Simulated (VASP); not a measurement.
Crystal: CrBr2.

```
CELL_PARAMETERS angstrom
0.00000 3.30753 3.30753
3.30753 0.00000 3.30753
3.30753 3.30753 0.00000
ATOMIC_POSITIONS crystal
Cr 0.00000 0.00000 0.00000
Br 0.25000 0.25000 0.25000
Br 0.75000 0.75000 0.75000
```

Base run:

| Item | Value |
| --- | --- |
| Program | VASP 6.6.1 |
| Functional | LDA |
| Potentials or basis | VASP PAW LDA potentials, release 64 (Cr_pv, Br) |
| Cutoff | 500 eV |
| k mesh | 5 × 5 × 5 |
| Occupations | gaussian, width 0.05 eV |
| Spin | collinear spin, ferromagnetic start |
| Starting moments | [4.0, 0.0, 0.0] μB |
| Hubbard terms | Cr d U = 7.0 eV |

Its results: band gap on the k mesh zero (filled and empty bands overlap); pressure -0.4 GPa; net moment 4.00 μB per cell.

Task: The run is repeated on the same cell with these changes: spin from collinear spin, ferromagnetic start to collinear spin, zero start; moments at the start from [4.0, 0.0, 0.0] to [0.0, 0.0, 0.0]. What comes out?

Result: Band gap on the k mesh 2.77 eV (least direct gap 3.16 eV); pressure -4.4 GPa; net moment 0.00 μB per cell.

Caveats: an empty level that is flat over the whole mesh can mark a ghost state of the potentials, or a narrow d or f band (at least some runs); the cell stands under tension (at least some runs); no moment was typed at the start, so none could form (at least some runs); an odd mesh through Γ misses points on the zone boundary, where band edges can lie (at least some runs).

Timing: of two timed runs behind this (LDA+U single point; inputs of 3 atoms), the shorter took 41 s of wall time and the longer 42 s, on one MPI rank of Intel Xeon 8481C. Launch command: `mpirun -np 1 vasp_std > vasp.out`. The machines were shared with other jobs.
